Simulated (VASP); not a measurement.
A run of VASP 6.6.1:

File POSCAR:

```
ZrGe
1.0
    0.0000000000      2.6910670000      2.6910670000
    2.6910670000      0.0000000000      2.6910670000
    2.6910670000      2.6910670000      0.0000000000
Ge Zr
1 1
Direct
    0.0000000000      0.0000000000      0.0000000000
    0.5000000000      0.5000000000      0.5000000000
```

Contents of INCAR.step1:

```
  PREC = Accurate
  ENCUT = 550
  ISMEAR = -1
  SIGMA = 0.1
  LREAL = F
  LASPH = T
  NELM = 120
  NBANDS = 20
  GGA = PE
  ALGO = Normal
  EDIFF = 1E-5
  LWAVE = T
  LCHARG = F
  GGA_COMPAT = F
```

The input INCAR.step2:

```
  PREC = Accurate
  ENCUT = 550
  EDIFF = 1E-6
  ISMEAR = -1
  SIGMA = 0.1
  LREAL = F
  LASPH = T
  NELM = 120
  ALGO = Normal
  ISIF = 2
  LWAVE = F
  LCHARG = F
  METAGGA = R2SCAN
  LMIXTAU = T
  NBANDS = 20
  ISTART = 1
  GGA_COMPAT = F
```

KPOINTS

```
Automatic mesh
0
Gamma
  11 11 11
```

Potentials or basis: VASP PAW PBE potentials, release 64 (Ge_d, Zr_sv).

Launch:

```console
$ cat potpaw_PBE.64/Ge_d/POTCAR potpaw_PBE.64/Zr_sv/POTCAR > POTCAR
$ cp INCAR.step1 INCAR
$ mpirun -np 1 vasp_std > vasp.out
$ cp INCAR.step2 INCAR
$ mpirun -np 1 vasp_std > vasp.out
```

Hardware: 1 thread of Intel Xeon 8481C (shared host).

**Question.** How long does it take, and how much memory?

**Answer.** Wall time 120 s on 1 thread of Intel Xeon 8481C, on a shared host, peak memory 0.2 GiB. Counts: k points 56.
